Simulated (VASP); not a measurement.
**Ga: single point with PBE+D4**

Ga:

```xyz
3
Lattice="0.0000 3.3092 3.3092 3.3092 0.0000 3.3092 3.3092 3.3092 0.0000" Properties=species:S:1:pos:R:3 pbc="T T T"
Ga    1.6546    1.6546    1.6546
Ga    4.9638    4.9638    4.9638
Ga    3.3092    3.3092    3.3092
```

This isn't the form of Ga at room conditions, which is orthorhombic.

```yaml
Program: VASP 6.6.1
Task: single point
Functional: PBE
Dispersion: D4
Potentials_or_basis: VASP PAW PBE potentials, release 64 (Ga_d)
Cutoff: 500 eV
k_mesh: 6 × 6 × 6
Occupations: methfessel-paxton, width 0.05 eV
Spin: no spin polarisation
```

```
Pressure                   : -7.4 GPa
Band gap on the k mesh     : zero (an odd number of electrons rules out a gap without spin polarisation)
Dispersion energy per atom : -0.376 eV
```

Levels at points of the mesh, in eV from the Fermi level:
```csv
k point,band 17,band 18,band 19,band 20,band 21,band 22,band 23,band 24
"(0.00, 0.00, 0.00)",-1.54,0.55,0.98,0.98,0.98,1.44,1.44,1.44
"(0.50, 0.00, 0.00)",-6.36,-1.76,-0.24,-0.24,1.72,1.72,2.10,6.60
"(0.50, 0.50, 0.00)",-6.14,-3.76,-2.06,-2.06,0.76,6.40,6.40,7.09
```

Wall time 30 s on 1 thread of Intel(R) Xeon(R) Platinum 8259CL CPU @ 2.50GHz (Skylake/Cascade Lake), with other jobs on the host, peak memory 0.2 GiB.

Caveat: the cell stands under tension.
